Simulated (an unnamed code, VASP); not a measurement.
**One calculation of Si5Te, two programs**

```xyz
6
Lattice="2.2128 -6.6384 0.0000 2.2128 6.6384 0.0000 0.0000 0.0000 4.4256" Properties=species:S:1:pos:R:3 pbc="T T T"
Si    2.2128    2.2128    0.0000
Si    2.2128    4.4256    2.2128
Si    0.0000    0.0000    0.0000
Si    2.2128   -4.4256    2.2128
Si    2.2128   -2.2128    0.0000
Te    2.2128    0.0000    2.2128
```

Alike in both runs: task single point; functional PBE; k mesh 4 × 4 × 4; occupations gaussian, width 0.1 eV; no spin polarisation.

```csv
,VASP,unnamed code
version,VASP 6.6.1,unnamed code
potentials or method,"VASP PAW PBE potentials, release 64 (Si, Te)","scalar-relativistic, plane waves, PAW"
plane-wave cutoff (eV),520,420
valence electrons in the cell,26,36
```

|  | VASP | unnamed code | unnamed code less VASP |
| --- | --- | --- | --- |
| gap on the k mesh at the Fermi level (eV) | none | none | - |
| pressure (GPa) | -8.9 | -8.9 | +0.01 |
| traceless stress, the component that is largest in VASP (GPa) | -0.51 | -0.51 | +0.001 |
| rms of the force components (eV/Å) | 0.204 | 0.204 | +0.0005 |

Atom by atom the forces differ by 0.000 eV/Å (rms over components). A gap of «none» marks a metal or a gap that the smearing closes. VASP's potentials hold 26 valence electrons a cell and the unnamed code's 36, so a difference there can come from the potentials and not from the codes.

The k mesh is coarse, so the values compare programs but aren't converged. Spin-orbit coupling is off throughout.

Cost of the runs:

- unnamed code: 7.8 s of wall time on 1 thread of an Arm Neoverse N1, started by `dft run input.yaml --threads 1 --pin off --max-ram 2560MiB --backend cpu --events-out ev --progress --plain --runs-dir out`.

Each run was timed once on a host shared with other jobs, which can slow it. A run may also have computed things that aren't shown. The unnamed code was a development build. These times show the scale of the cost.
